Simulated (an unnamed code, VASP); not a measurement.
## One calculation of YbO, two programs

INCAR

```
PREC     = Accurate       # precision mode
ENCUT    = 600            # plane-wave cutoff, eV
EDIFF    = 1E-6           # SCF threshold, eV
ISMEAR   = 0              # smearing method
SIGMA    = 0.05           # smearing width, eV
LREAL    = False          # projectors in reciprocal space
LASPH    = True           # aspherical terms in the spheres
NELM     = 200            # most SCF steps
ALGO     = Normal         # electronic algorithm
ISIF     = 2              # what is computed and relaxed
LWAVE    = False          # write WAVECAR
LCHARG   = True           # write CHGCAR
GGA      = PS             # functional
LELF     = True           # ELF
LVHAR    = True         
NBANDS   = 22             # bands
GGA_COMPAT= False        
LMAXMIX  = 6              # l up to which the mixer works
```

The input KPOINTS:

```
regular mesh
0
Gamma
  12 12 12
```

File POSCAR:

```
YbO
1.0
    0.0000000000      2.5691288444      2.5691288444
    2.5691288444      0.0000000000      2.5691288444
    2.5691288444      2.5691288444      0.0000000000
Yb O
1 1
Direct
    0.0000000000      0.0000000000      0.0000000000
    0.2500000000      0.2500000000      0.2500000000
```

Input for the unnamed code:

```yaml
crystal:
  lattice:
    - [0.0, 2.5691288444, 2.5691288444]
    - [2.5691288444, 0.0, 2.5691288444]
    - [2.5691288444, 2.5691288444, 0.0]
  atoms:
    - { symbol: Yb, position: [0.0, 0.0, 0.0] }
    - { symbol: O, position: [0.25, 0.25, 0.25] }
basis:
  ecutwfc: 420
  ecutrho_ratio: 4
kpoints:
  mp_grid: { grid: [12, 12, 12] }
hamiltonian:
  xc: pbesol
scf:
  occupations: { method: gaussian, width: 0.05 }
output:
  forces: true
  stress: true
  eigenvalues: true
```

Alike in both runs: task single point; functional PBEsol; k mesh 12 × 12 × 12; occupations gaussian, width 0.05 eV; no spin polarisation.

```csv
,VASP,unnamed code
version,VASP 6.6.1,unnamed code
potentials or method,"VASP PAW PBE potentials, release 64 (Yb, O)","scalar-relativistic, plane waves, PAW"
plane-wave cutoff (eV),600,420
valence electrons in the cell,30,30
```

|  | VASP | unnamed code | unnamed code less VASP |
| --- | --- | --- | --- |
| gap on the k mesh at the Fermi level (eV) | 0.23 | 0.23 | +0.002 |
| least direct gap on the mesh (eV) | 0.34 | 0.34 | +0.003 |
| pressure (GPa) | 0.1 | 0.0 | -0.06 |

VASP's potentials were made for PBE, not for PBEsol.

Spin-orbit coupling is off throughout.

Run times:

|  | unnamed code | VASP |
| --- | --- | --- |
| wall time | 1.6 s | not given |
| run on | 4 threads | 1 core |
| processor | Arm Neoverse V2 | Intel Xeon 8481C |
| launch command | `dft run input.yaml --threads 4 --pin off --max-ram 8192MiB --backend cpu --events-out ev --progress --plain --runs-dir out` | `mpirun -np 1 vasp_std > vasp.out` |

Each time is that of a single run on a host shared with other jobs, which can slow it. A time includes anything else that the run computed. The unnamed code was a development build.
